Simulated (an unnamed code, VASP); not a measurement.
# One calculation of KCdCO3F, two programs

```
CELL_PARAMETERS angstrom
5.23060 -0.00838 0.11298
-2.60677 4.53479 -0.08940
-0.09801 0.03343 4.53433
ATOMIC_POSITIONS crystal
K 0.99868 0.99061 0.00467
Cd 0.66536 0.32396 0.50467
C 0.33200 0.65726 0.50467
O 0.26516 0.38288 0.50465
O 0.12449 0.72413 0.50467
O 0.60636 0.86477 0.50468
F 0.66543 0.32400 0.00467
```

Alike in both runs: functional PBE; k mesh 6 × 6 × 6; occupations gaussian, width 0.02 eV; no spin polarisation.

The unnamed code relaxed the structure, and its values are those at the end. VASP's run is a single point on that final structure, the one shown.

|  | VASP | unnamed code |
| --- | --- | --- |
| version | VASP 6.6.1 | unnamed code |
| potentials or method | VASP PAW PBE potentials, release 64 (K_sv, Cd, C, O, F) | scalar-relativistic, plane waves, PAW |
| plane-wave cutoff (eV) | 520 | 420 |
| valence electrons in the cell | 50 | 58 |

The unnamed code gave:

| Quantity | Value |
| --- | --- |
| gap on the k mesh at the Fermi level (eV) | 3.07 |
| least direct gap on the mesh (eV) | 3.76 |
| pressure (GPa) | 0.0 |
| rms of the force components (eV/Å) | 0.000 |

Q: Which values does VASP return?

A: gap on the k mesh at the Fermi level (eV): 3.06; least direct gap on the mesh (eV): 3.75; pressure (GPa): 0.7; rms of the force components (eV/Å): 0.088.

VASP's potentials hold 50 valence electrons a cell and the unnamed code's 58, so a difference there can come from the potentials and not from the codes.

Run times:

|  | unnamed code | VASP |
| --- | --- | --- |
| wall time | 260 s | not given |
| run on | 2 threads | 1 core |
| processor | Arm Neoverse V1 | AMD EPYC 9R45 (Zen 5) |
| launch command | `dft run input.yaml --threads 2 --pin off --max-ram 5120MiB --backend cpu --events-out ev --progress --plain --runs-dir out` | `mpirun -np 1 vasp_std > vasp.out` |

Each run was timed once on a shared host, so it is rough. The unnamed code's time covers its whole relaxation, of 10 steps. The unnamed code was a development build.
